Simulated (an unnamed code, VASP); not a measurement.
# Al3BAs4 in VASP and in the unnamed code

File INCAR:

```
SYSTEM = Al3BAs4
ALGO     = Normal         ! electronic algorithm
EDIFF    = 1E-6           ! SCF threshold, eV
ENCUT    = 500            ! plane-wave cutoff, eV
GGA      = PE             ! functional
GGA_COMPAT= .False.      
ISIF     = 2              ! what is computed and relaxed
ISMEAR   = -1             ! smearing method
LASPH    = .True.         ! aspherical terms in the spheres
LCHARG   = .False.        ! write CHGCAR
LORBIT   = 11             ! projections on sites
LORBMOM  = .True.       
LREAL    = .False.        ! projectors in reciprocal space
LSORBIT  = .True.         ! spin-orbit coupling
LWAVE    = .False.        ! write WAVECAR
MAGMOM   = 0 0 0 0 0 0 0 0 0 0 0 0 0 0 0 0 0 0 0 0 0 0 0 0 ! initial moments
NBANDS   = 50             ! bands
NELM     = 200            ! most SCF steps
PREC     = Accurate       ! precision mode
SIGMA    = 0.02           ! smearing width, eV
```

Contents of KPOINTS:

```
k-points
0
Gamma
  6 6 6
  0 0 0
```

File POSCAR:

```
Al3BAs4
1.0
    5.4679433241      0.0000000000      0.0000000000
    0.0000000000      5.4679433241      0.0000000000
    0.0000000000      0.0000000000      5.4679433241
B As Al
1 4 3
Direct
    0.0000000000      0.0000000000      0.0000000000
    0.2286286198      0.2286286198      0.2286286198
    0.7713713802      0.7713713802      0.2286286198
    0.7713713802      0.2286286198      0.7713713802
    0.2286286198      0.7713713802      0.7713713802
    0.5000000000      0.5000000000      0.0000000000
    0.5000000000      0.0000000000      0.5000000000
    0.0000000000      0.5000000000      0.5000000000
```

Input for the unnamed code:

```yaml
crystal:
  lattice:
    - [5.4679433241, 0.0, 0.0]
    - [0.0, 5.4679433241, 0.0]
    - [0.0, 0.0, 5.4679433241]
  atoms:
    - { symbol: B, position: [0.0, 0.0, 0.0] }
    - { symbol: As, position: [0.2286286198, 0.2286286198, 0.2286286198] }
    - { symbol: Al, position: [0.5, 0.5, 0.0] }
    - { symbol: As, position: [0.7713713802, 0.7713713802, 0.2286286198] }
    - { symbol: Al, position: [0.5, 0.0, 0.5] }
    - { symbol: As, position: [0.7713713802, 0.2286286198, 0.7713713802] }
    - { symbol: Al, position: [0.0, 0.5, 0.5] }
    - { symbol: As, position: [0.2286286198, 0.7713713802, 0.7713713802] }
kpoints:
  mp_grid: { grid: [6, 6, 6] }
  band_path:
    path: [[0.0, 0.0, 0.0], [0.0, 0.5, 0.0], [0.5, 0.5, 0.0], [0.5, 0.5, 0.5]]
    npoints: 1
hamiltonian:
  xc: pbe
scf:
  occupations: { method: fermi_dirac, width: 0.02 }
  n_extra_bands: 12
magnetization:
  noncollinear: true
  spin_orbit: true
output:
  forces: true
  stress: true
  eigenvalues: true
```

Alike in both runs: task single point; functional PBE; k mesh 6 × 6 × 6; occupations fermi-dirac, width 0.02 eV; non-collinear spin, spin-orbit coupling.

|  | VASP | unnamed code |
| --- | --- | --- |
| version | VASP 6.6.1 | unnamed code |
| potentials or method | VASP PAW PBE potentials, release 64 (B, As, Al) | plane waves, PAW |
| plane-wave cutoff (eV) | 500 | 420 |
| valence electrons in the cell | 32 | 72 |

VASP gave:

```
pressure (GPa)                     : 2.1
rms of the force components (eV/Å) : 0.050
```

**Question.** Which values does the unnamed code return?

**Answer.** Pressure (GPa): 1.9; rms of the force components (eV/Å): 0.055.

With one functional, cell and mesh, what is left measures potentials, basis and numerics. VASP's potentials hold 32 valence electrons a cell and the unnamed code's 72, so a difference there can come from the potentials and not from the codes.

Run times:

- unnamed code: 14 s of wall time on 4 threads of an Intel Xeon Platinum 8581C (Emerald Rapids), started by `dft run input.yaml --threads 4 --pin off --max-ram 6451MiB --backend cpu --events-out ev --progress --plain --runs-dir out`.

Each time is that of a single run on a shared host, so it is rough. A time includes anything else that the run computed. The unnamed code was a development build.
